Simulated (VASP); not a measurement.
# CdS (F-43m) in VASP: notebook

CdS is run at these levels: r2SCAN; tasks: single point.

All numbers are computed with VASP 6.6.1; they aren't measurements. Logs are shortened: lines on timing, memory, paths and dates and some standing lists are left out, and cuts for length are marked.

## (1) The cell of the first run

The structure is cubic, space group F-43m (No. 216). The conventional cell has a = 5.937 Å, b = 5.937 Å, c = 5.937 Å, α = 90.00°, β = 90.00°, γ = 90.00°. Within 3.4 Å of Cd (site symmetry -43m) lie 4 S at 2.57 Å. S (site symmetry -43m) has 4 Cd at 2.57 Å within 3.4 Å.

## (2) Single point, r2SCAN, non-collinear spin, zero start, spin-orbit coupling (strain +1.0%)

Contents of POSCAR:

```
CdS
1.0
    0.0000000000      2.9686069915      2.9686069915
    2.9686069915      0.0000000000      2.9686069915
    2.9686069915      2.9686069915      0.0000000000
Cd S
1 1
Direct
    0.0000000000      0.0000000000      0.0000000000
    0.2500000000      0.2500000000      0.2500000000
```

Contents of INCAR.step1:

```
SYSTEM = CdS
ALGO     = Normal         ! electronic algorithm
EDIFF    = 1E-4           ! SCF threshold, eV
ENCUT    = 520            ! plane-wave cutoff, eV
GGA      = PE             ! functional
GGA_COMPAT= .False.      
ISMEAR   = -1             ! smearing method
LASPH    = .True.         ! aspherical terms in the spheres
LCHARG   = .False.        ! write CHGCAR
LREAL    = .False.        ! projectors in reciprocal space
LSORBIT  = .True.         ! spin-orbit coupling
LWAVE    = .True.         ! write WAVECAR
MAGMOM   = 0 0 0 0 0 0    ! initial moments
NBANDS   = 30             ! bands
NELM     = 150            ! most SCF steps
PREC     = Accurate       ! precision mode
SIGMA    = 0.02           ! smearing width, eV
```

Contents of INCAR.step2:

```
SYSTEM = CdS
ALGO     = Normal         ! electronic algorithm
EDIFF    = 1E-7           ! SCF threshold, eV
ENCUT    = 520            ! plane-wave cutoff, eV
GGA_COMPAT= .False.      
ISIF     = 2              ! what is computed and relaxed
ISMEAR   = -1             ! smearing method
ISTART   = 1            
LASPH    = .True.         ! aspherical terms in the spheres
LCHARG   = .True.         ! write CHGCAR
LMIXTAU  = .True.       
LORBIT   = 11             ! projections on sites
LORBMOM  = .True.       
LREAL    = .False.        ! projectors in reciprocal space
LSORBIT  = .True.         ! spin-orbit coupling
LVHAR    = .True.       
LWAVE    = .False.        ! write WAVECAR
MAGMOM   = 0 0 0 0 0 0    ! initial moments
METAGGA  = R2SCAN         ! meta-GGA
NBANDS   = 30             ! bands
NELM     = 150            ! most SCF steps
PREC     = Accurate       ! precision mode
SIGMA    = 0.02           ! smearing width, eV
```

Contents of KPOINTS:

```
k-points
0
Gamma
  8 8 8
  0 0 0
```

Potentials or basis: VASP PAW PBE potentials, release 64 (Cd, S).

Started as:

```sh
cat potpaw_PBE.64/Cd/POTCAR potpaw_PBE.64/S/POTCAR > POTCAR
cp INCAR.step1 INCAR
mpirun -np 1 vasp_ncl > vasp.out
cp INCAR.step2 INCAR
mpirun -np 1 vasp_ncl > vasp.out
```

OUTCAR:

```text
SYSTEM = CdS
   EDIFF = 1E-7
   ENCUT = 520
   ISIF = 2
   ISMEAR = -1
   ISTART = 1
   LASPH = .True.
   LORBIT = 11
   LREAL = .False.
   LSORBIT = .True.
   METAGGA = R2SCAN
   NELM = 150
   PREC = Accurate

 ion  position               nearest neighbor table
   1  0.000  0.000  0.000-   2 2.57   2 2.57   2 2.57   2 2.57
   2  0.250  0.250  0.250-   1 2.57   1 2.57   1 2.57   1 2.57

  LATTYP: Found a face centered cubic cell.
 ALAT       =     5.9372139830

  Lattice vectors:

 A1 = (   0.0000000000,   2.9686069915,   2.9686069915)
 A2 = (   2.9686069915,   0.0000000000,   2.9686069915)
 A3 = (   2.9686069915,   2.9686069915,   0.0000000000)

Analysis of symmetry for initial positions (statically):
=====================================================================
 Subroutine PRICEL returns:
 Original cell was already a primitive cell.

 Routine SETGRP: Setting up the symmetry group for a
 face centered cubic supercell.

 Subroutine GETGRP returns: Found 24 space group operations
 (whereof 24 operations were pure point group operations)
 out of a pool of 48 trial point group operations.

The static configuration has the point symmetry T_d .

Analysis of symmetry for dynamics (positions and initial velocities):
=====================================================================
 Subroutine PRICEL returns:
 Original cell was already a primitive cell.

 Routine SETGRP: Setting up the symmetry group for a
 face centered cubic supercell.

 Subroutine GETGRP returns: Found 24 space group operations
 (whereof 24 operations were pure point group operations)
 out of a pool of 48 trial point group operations.

The dynamic configuration has the point symmetry T_d .

Analysis of structural, dynamic, and magnetic symmetry:
=====================================================================
 Subroutine PRICEL returns:
 Original cell was already a primitive cell.

 Routine SETGRP: Setting up the symmetry group for a
 face centered cubic supercell.

 Subroutine GETGRP returns: Found 24 space group operations
 (whereof 24 operations were pure point group operations)
 out of a pool of 48 trial point group operations.

The overall configuration has the point symmetry T_d .

 Subroutine INISYM returns: Found 24 space group operations
 (whereof 24 operations are pure point group operations),
 and found     1 'primitive' translations

----------------------------------------------------------------------------------------

                                     Primitive cell

  volume of cell :      52.3225

  direct lattice vectors                    reciprocal lattice vectors
     0.000000000  2.968606992  2.968606992    -0.168429166  0.168429166  0.168429166
     2.968606992  0.000000000  2.968606992     0.168429166 -0.168429166  0.168429166
     2.968606992  2.968606992  0.000000000     0.168429166  0.168429166 -0.168429166

  length of vectors
     4.198244269  4.198244269  4.198244269     0.291727873  0.291727873  0.291727873

  position of ions in fractional coordinates (direct lattice)
     0.000000000  0.000000000  0.000000000
     0.250000000  0.250000000  0.250000000

  ion indices of the primitive-cell ions
   primitive index   ion index
                 1           1
                 2           2

----------------------------------------------------------------------------------------

 KPOINTS: k-points

Automatic generation of k-mesh.
 Grid dimensions read from file:
 generate k-points for:    8    8    8

 Generating k-lattice:

  Cartesian coordinates                     Fractional coordinates (reciprocal lattice)
    -0.021053646  0.021053646  0.021053646     0.125000000  0.000000000  0.000000000
     0.021053646 -0.021053646  0.021053646     0.000000000  0.125000000  0.000000000
     0.021053646  0.021053646 -0.021053646     0.000000000  0.000000000  0.125000000

  Length of vectors
     0.036465984  0.036465984  0.036465984

  Shift w.r.t. Gamma in fractional coordinates (k-lattice)
     0.000000000  0.000000000  0.000000000

[... 42 lines left out ...]
      1.48430      1.48430      1.48430         0.000000      0.000000      0.000000
 -----------------------------------------------------------------------------------
    total drift:                                0.000000      0.000000      0.000000

  FREE ENERGIE OF THE ION-ELECTRON SYSTEM (eV)
  ---------------------------------------------------
  free  energy   TOTEN  =       -29.7079160629 eV

  energy  without entropy=      -29.7079160629  energy(sigma->0) =      -29.70791606

 orbital moment (x)

 # of ion     p       d       tot
 ----------------------------------------
  1        -0.000   0.000   0.000
  2         0.000   0.000   0.000
 ----------------------------------------
            0.000   0.000   0.000

 orbital moment (y)

 # of ion     p       d       tot
 ----------------------------------------
  1        -0.000  -0.000  -0.000
  2         0.000   0.000   0.000
 ----------------------------------------
           -0.000  -0.000  -0.000

 orbital moment (z)

 # of ion     p       d       tot
 ----------------------------------------
  1         0.000   0.000   0.000
  2         0.000   0.000   0.000
 ----------------------------------------
            0.000   0.000   0.000

 Spin-Orbit-Coupling matrix elements

 Ion:    1  E_soc:     -0.0532068
 l=   1
     0.0000000    -0.0020885    -0.0020885
    -0.0020885     0.0000000    -0.0020885
    -0.0020885    -0.0020885     0.0000000
 l=   2
     0.0000000    -0.0013820     0.0000000    -0.0013820    -0.0053972
    -0.0013820     0.0000000    -0.0040479    -0.0013820    -0.0013493
     0.0000000    -0.0040479     0.0000000    -0.0040479     0.0000000
    -0.0013820    -0.0013820    -0.0040479     0.0000000    -0.0013493
    -0.0053972    -0.0013493     0.0000000    -0.0013493     0.0000000
 l=   3
     0.0000000     0.0000000     0.0000000     0.0000000     0.0000000     0.0000000     0.0000000
     0.0000000     0.0000000     0.0000000     0.0000000     0.0000000     0.0000000     0.0000000
     0.0000000     0.0000000     0.0000000     0.0000000     0.0000000     0.0000000     0.0000000
     0.0000000     0.0000000     0.0000000     0.0000000     0.0000000     0.0000000     0.0000000
     0.0000000     0.0000000     0.0000000     0.0000000     0.0000000     0.0000000     0.0000000
     0.0000000     0.0000000     0.0000000     0.0000000     0.0000000     0.0000000     0.0000000
     0.0000000     0.0000000     0.0000000     0.0000000     0.0000000     0.0000000     0.0000000

 Ion:    2  E_soc:     -0.0019747
 l=   1
     0.0000000    -0.0003291    -0.0003291
    -0.0003291     0.0000000    -0.0003291
    -0.0003291    -0.0003291     0.0000000
 l=   2
     0.0000000     0.0000000     0.0000000     0.0000000     0.0000000
     0.0000000     0.0000000     0.0000000     0.0000000     0.0000000
     0.0000000     0.0000000     0.0000000     0.0000000     0.0000000
     0.0000000     0.0000000     0.0000000     0.0000000     0.0000000
     0.0000000     0.0000000     0.0000000     0.0000000     0.0000000
 l=   3
     0.0000000     0.0000000     0.0000000     0.0000000     0.0000000     0.0000000     0.0000000
     0.0000000     0.0000000     0.0000000     0.0000000     0.0000000     0.0000000     0.0000000
     0.0000000     0.0000000     0.0000000     0.0000000     0.0000000     0.0000000     0.0000000
     0.0000000     0.0000000     0.0000000     0.0000000     0.0000000     0.0000000     0.0000000
     0.0000000     0.0000000     0.0000000     0.0000000     0.0000000     0.0000000     0.0000000
     0.0000000     0.0000000     0.0000000     0.0000000     0.0000000     0.0000000     0.0000000
     0.0000000     0.0000000     0.0000000     0.0000000     0.0000000     0.0000000     0.0000000

 total charge

# of ion       s       p       d       tot
------------------------------------------
    1        0.395   0.291   9.581  10.268
    2        1.312   2.409   0.000   3.721
--------------------------------------------------
tot          1.707   2.700   9.581  13.989

 magnetization (x)

# of ion       s       p       d       tot
------------------------------------------
    1        0.000  -0.000  -0.000  -0.000
    2       -0.000  -0.000   0.000  -0.000
--------------------------------------------------
tot          0.000  -0.000  -0.000  -0.000

 magnetization (y)

# of ion       s       p       d       tot
------------------------------------------
    1        0.000   0.000   0.000   0.000
    2        0.000   0.000   0.000   0.000
--------------------------------------------------
tot          0.000   0.000   0.000   0.000

 magnetization (z)

# of ion       s       p       d       tot
------------------------------------------
    1        0.000   0.000   0.000   0.000
    2        0.000   0.000   0.000   0.000
--------------------------------------------------
tot          0.000   0.000   0.000   0.000
```

It took 12 min on 1 thread of Intel Xeon 6975P-C (Granite Rapids), shared host; peak memory 0.42 GiB.

Results:

```yaml
Free_energy: -29.7079 eV
Pressure: -1.5 GPa
Net_moment: 0.00 μB per cell
Valence_electrons_inside_the_program's_atomic_spheres: Cd 10.27; S 3.72
```

Moments on the atoms (μB; x, y, z):
```
Cd  0.00 0.00 0.00
S   0.00 0.00 0.00
```

Caveat: the cell differs from its parent crystal (strain +1.0%); the structure was generated, so it needn't be the stable form of CdS; the PAW data sets were made with another functional, which shifts forces and pressure a little.

## (3) Single point, r2SCAN, non-collinear spin, zero start, spin-orbit coupling (strain +2.0%)

Contents of POSCAR:

```
CdS
1.0
    0.0000000000      2.9979991399      2.9979991399
    2.9979991399      0.0000000000      2.9979991399
    2.9979991399      2.9979991399      0.0000000000
Cd S
1 1
Direct
    0.0000000000      0.0000000000      0.0000000000
    0.2500000000      0.2500000000      0.2500000000
```

Contents of INCAR.step1:

```
SYSTEM = CdS
  ALGO = Normal
  EDIFF = 1E-4
  ENCUT = 520
  GGA = PE
  GGA_COMPAT = .FALSE.
  ISMEAR = -1
  LASPH = .TRUE.
  LCHARG = .FALSE.
  LREAL = .FALSE.
  LSORBIT = .TRUE.
  LWAVE = .TRUE.
  MAGMOM = 0 0 0 0 0 0
  NBANDS = 30
  NELM = 150
  PREC = Accurate
  SIGMA = 0.02
```

Contents of INCAR.step2:

```
SYSTEM = CdS
  ALGO = Normal
  EDIFF = 1E-6
  ENCUT = 520
  GGA_COMPAT = .FALSE.
  ISIF = 2
  ISMEAR = -1
  ISTART = 1
  LASPH = .TRUE.
  LCHARG = .FALSE.
  LMIXTAU = .TRUE.
  LORBIT = 11
  LORBMOM = .TRUE.
  LREAL = .FALSE.
  LSORBIT = .TRUE.
  LWAVE = .FALSE.
  MAGMOM = 0 0 0 0 0 0
  METAGGA = R2SCAN
  NBANDS = 30
  NELM = 150
  PREC = Accurate
  SIGMA = 0.02
```

Contents of KPOINTS:

```
k-points
0
G
  8 8 8
  0 0 0
```

Potentials or basis: VASP PAW PBE potentials, release 64 (Cd, S).

Started as:

```sh
cat potpaw_PBE.64/Cd/POTCAR potpaw_PBE.64/S/POTCAR > POTCAR
cp INCAR.step1 INCAR
mpirun -np 1 vasp_ncl > vasp.out
cp INCAR.step2 INCAR
mpirun -np 1 vasp_ncl > vasp.out
```

It took 11 min on 1 thread of Intel Xeon 6975P-C (Granite Rapids), shared host; peak memory 0.42 GiB.

The run converged. Its results:

```
Free energy                                           : -29.6862 eV
Pressure                                              : -3.0 GPa
Net moment                                            : 0.00 μB per cell
Valence electrons inside the program's atomic spheres : Cd 10.25; S 3.71
```

Moments on the atoms (μB; x, y, z):
```
Cd  0.00 0.00 0.00
S   0.00 0.00 0.00
```

Caveat: the cell differs from its parent crystal (strain +2.0%); the structure was generated, so it needn't be the stable form of CdS; the PAW data sets were made with another functional, which shifts forces and pressure a little.

## (4) Single point, r2SCAN, non-collinear spin, zero start, spin-orbit coupling (strain +3.0%)

Contents of POSCAR:

```
CdS
1.0
    0.0000000000      3.0273912883      3.0273912883
    3.0273912883      0.0000000000      3.0273912883
    3.0273912883      3.0273912883      0.0000000000
Cd S
1 1
Direct
    0.0000000000      0.0000000000      0.0000000000
    0.2500000000      0.2500000000      0.2500000000
```

Contents of INCAR.step1:

```
SYSTEM = CdS
PREC     = Accurate       ! precision mode
ENCUT    = 520            ! plane-wave cutoff, eV
ISMEAR   = -1             ! smearing method
SIGMA    = 0.02           ! smearing width, eV
LREAL    = .False.        ! projectors in reciprocal space
LASPH    = .True.         ! aspherical terms in the spheres
NELM     = 150            ! most SCF steps
MAGMOM   = 0 0 0 0 0 0    ! initial moments
LSORBIT  = .True.         ! spin-orbit coupling
GGA_COMPAT= .False.      
NBANDS   = 30             ! bands
GGA      = PE             ! functional
ALGO     = Normal         ! electronic algorithm
EDIFF    = 1E-4           ! SCF threshold, eV
LWAVE    = .True.         ! write WAVECAR
LCHARG   = .False.        ! write CHGCAR
```

Contents of INCAR.step2:

```
SYSTEM = CdS
PREC     = Accurate       ! precision mode
ENCUT    = 520            ! plane-wave cutoff, eV
EDIFF    = 1E-7           ! SCF threshold, eV
ISMEAR   = -1             ! smearing method
SIGMA    = 0.02           ! smearing width, eV
LREAL    = .False.        ! projectors in reciprocal space
LASPH    = .True.         ! aspherical terms in the spheres
NELM     = 150            ! most SCF steps
ALGO     = Normal         ! electronic algorithm
ISIF     = 2              ! what is computed and relaxed
LWAVE    = .False.        ! write WAVECAR
LCHARG   = .True.         ! write CHGCAR
MAGMOM   = 0 0 0 0 0 0    ! initial moments
LORBIT   = 11             ! projections on sites
LSORBIT  = .True.         ! spin-orbit coupling
GGA_COMPAT= .False.      
LORBMOM  = .True.       
METAGGA  = R2SCAN         ! meta-GGA
LMIXTAU  = .True.       
LVHAR    = .True.       
NBANDS   = 30             ! bands
ISTART   = 1
```

Contents of KPOINTS:

```
Automatic mesh
0
Gamma
  8 8 8
  0 0 0
```

Started as:

```sh
cat potpaw_PBE.64/Cd/POTCAR potpaw_PBE.64/S/POTCAR > POTCAR
cp INCAR.step1 INCAR
mpirun -np 1 vasp_ncl > vasp.out
cp INCAR.step2 INCAR
mpirun -np 1 vasp_ncl > vasp.out
```

It took 12 min on 1 thread of Intel Xeon 6975P-C (Granite Rapids), shared host; peak memory 0.42 GiB.

The run converged. Its results:

- Free energy: -29.6502 eV
- Pressure: -4.2 GPa
- Net moment: 0.00 μB per cell
- Valence electrons inside the program's atomic spheres: Cd 10.23; S 3.70

Moments on the atoms (μB; x, y, z):
```
Cd  0.00 0.00 0.00
S   0.00 0.00 0.00
```

Caveat: the cell differs from its parent crystal (strain +3.0%); the cell stands under tension; the structure was generated, so it needn't be the stable form of CdS; the PAW data sets were made with another functional, which shifts forces and pressure a little.

## (5) Single point, r2SCAN, non-collinear spin, zero start, spin-orbit coupling (strain +4.0%)

Contents of POSCAR:

```
CdS
1.0
    0.0000000000      3.0567834368      3.0567834368
    3.0567834368      0.0000000000      3.0567834368
    3.0567834368      3.0567834368      0.0000000000
Cd S
1 1
Direct
    0.0000000000      0.0000000000      0.0000000000
    0.2500000000      0.2500000000      0.2500000000
```

Contents of INCAR.step1:

```
SYSTEM = CdS
PREC = Accurate ; ENCUT = 520
ISMEAR = -1 ; SIGMA = 0.02
LREAL = .False. ; LASPH = .True.
NELM = 150 ; LNONCOLLINEAR = .True.
MAGMOM = 0 0 0 0 0 0 ; LSORBIT = .True.
GGA_COMPAT = .False. ; NBANDS = 30
GGA = PE ; ALGO = Normal
EDIFF = 1E-4 ; LWAVE = .True.
LCHARG = .False.
```

Contents of INCAR.step2:

```
SYSTEM = CdS
PREC = Accurate ; ENCUT = 520
EDIFF = 1E-7 ; ISMEAR = -1
SIGMA = 0.02 ; LREAL = .False.
LASPH = .True. ; NELM = 150
ALGO = Normal ; ISIF = 2
LWAVE = .False. ; LCHARG = .True.
LNONCOLLINEAR = .True. ; MAGMOM = 0 0 0 0 0 0
LORBIT = 11 ; LSORBIT = .True.
GGA_COMPAT = .False. ; LORBMOM = .True.
METAGGA = R2SCAN ; LMIXTAU = .True.
LVHAR = .True. ; NBANDS = 30
ISTART = 1
```

KPOINTS is that of step 4.

Started as:

```sh
cat potpaw_PBE.64/Cd/POTCAR potpaw_PBE.64/S/POTCAR > POTCAR
cp INCAR.step1 INCAR
mpirun -np 1 vasp_ncl > vasp.out
cp INCAR.step2 INCAR
mpirun -np 1 vasp_ncl > vasp.out
```

Run time: 12 min. Hardware: 1 thread of Intel Xeon 6975P-C (Granite Rapids), shared host; peak memory 0.44 GiB.

The run converged. Its results:

```
Free energy                                           : -29.6015 eV
Pressure                                              : -5.3 GPa
Net moment                                            : 0.00 μB per cell
Valence electrons inside the program's atomic spheres : Cd 10.21; S 3.69
```

Moments on the atoms (μB; x, y, z):
```
Cd  0.00 0.00 0.00
S   0.00 0.00 0.00
```

Caveat: the cell differs from its parent crystal (strain +4.0%); the cell stands under tension; the structure was generated, so it needn't be the stable form of CdS; the PAW data sets were made with another functional, which shifts forces and pressure a little.

## (6) Overview

```csv
cell,pressure (GPa),moment (μB)
"a = 4.198 Å, angles 60.0°, 2 atoms",-1.5,0.00
"a = 4.240 Å, angles 60.0°, 2 atoms",-3.0,0.00
"a = 4.281 Å, angles 60.0°, 2 atoms",-4.2,0.00
"a = 4.323 Å, angles 60.0°, 2 atoms",-5.3,0.00
```

Alike in all rows: task single point; level r2SCAN; potentials or basis VASP PAW PBE potentials, release 64 (Cd, S); spin non-collinear, zero start, SOC; k mesh 8 × 8 × 8; cutoff (eV) 520; smearing fermi-dirac 0.02 eV.

Caveats: the structure was generated, so it needn't be the stable form of CdS; the PAW data sets were made with another functional, which shifts forces and pressure a little; the cell stands under tension (at least some runs).

Total energies depend on the potentials used, so only differences within one code and one set of settings carry meaning.
